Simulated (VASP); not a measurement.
Here is a VASP 6.6.1 calculation.

File POSCAR:

```
HgSe2
1.0
    0.9497330000     -3.5223210000      0.0000000000
    0.9497330000     -1.6331180000     -3.1208420000
    7.0065500000      0.0000000000      0.0000000000
Se Hg
2 1
Direct
    0.7500000000      0.7500000000      0.7500000000
    0.2500000000      0.2500000000      0.2500000000
    0.0000000000      0.0000000000      0.0000000000
```

The input INCAR.step1:

```
SYSTEM = HgSe2
PREC = Accurate
ENCUT = 520
EDIFF = 1E-5
ISMEAR = -1
SIGMA = 0.0168
LREAL = .False.
LASPH = .True.
NELM = 150
ALGO = Normal
ISIF = 2
LWAVE = .True.
LCHARG = .False.
MAGMOM = 0 0 0 0 0 0 0 0 0
LORBIT = 11
LSORBIT = .True.
GGA_COMPAT = .False.
LORBMOM = .True.
GGA = PE
NBANDS = 37
KPAR = 4
```

INCAR.step2

```
SYSTEM = HgSe2
PREC = Accurate
ENCUT = 520
EDIFF = 1E-7
ISMEAR = -1
SIGMA = 0.0168
LREAL = .False.
LASPH = .True.
NELM = 150
ALGO = Normal
ISIF = 2
LWAVE = .False.
LCHARG = .False.
MAGMOM = 0 0 0 0 0 0 0 0 0
LORBIT = 11
LSORBIT = .True.
GGA_COMPAT = .False.
LORBMOM = .True.
GGA = PE
LHFCALC = .True.
HFSCREEN = 0.2079
PRECFOCK = Normal
ISTART = 1
NBANDS = 37
KPAR = 4
```

File KPOINTS:

```
regular mesh
0
Gamma
  4 4 4
  0 0 0
```

Potentials or basis: VASP PAW PBE potentials, release 64 (Se, Hg).

Run with:

```sh
$ cat potpaw_PBE.64/Se/POTCAR potpaw_PBE.64/Hg/POTCAR > POTCAR
$ cp INCAR.step1 INCAR
$ mpirun -np 4 vasp_ncl > vasp.out
$ cp INCAR.step2 INCAR
$ mpirun -np 4 vasp_ncl > vasp.out
```

Question: Predict the net moment.

Answer: 0.00 μB per cell.

Question: Estimate the largest force.

Answer: 0.223 eV/Å.

Question: Estimate the pressure.

Answer: 2.0 GPa.

Moments on the atoms (μB; x, y, z):
```
Se  0.00 0.00 0.00
Se  0.00 0.00 0.00
Hg  0.00 0.00 0.00
```

Caveat: the k points lie up to 0.50 Å⁻¹ apart; the PAW data sets were made with another functional, which shifts forces and pressure a little; this functional lacks dispersion, which binds layers or chains, so the pressure and a relaxed spacing across them are unreliable.

The HSE06 single point with spin-orbit coupling behind this (3 atoms in its input) took 82 min of wall time on 4 MPI ranks of Intel Xeon 6975P-C (Granite Rapids). The host was shared with other jobs, which can slow a run.
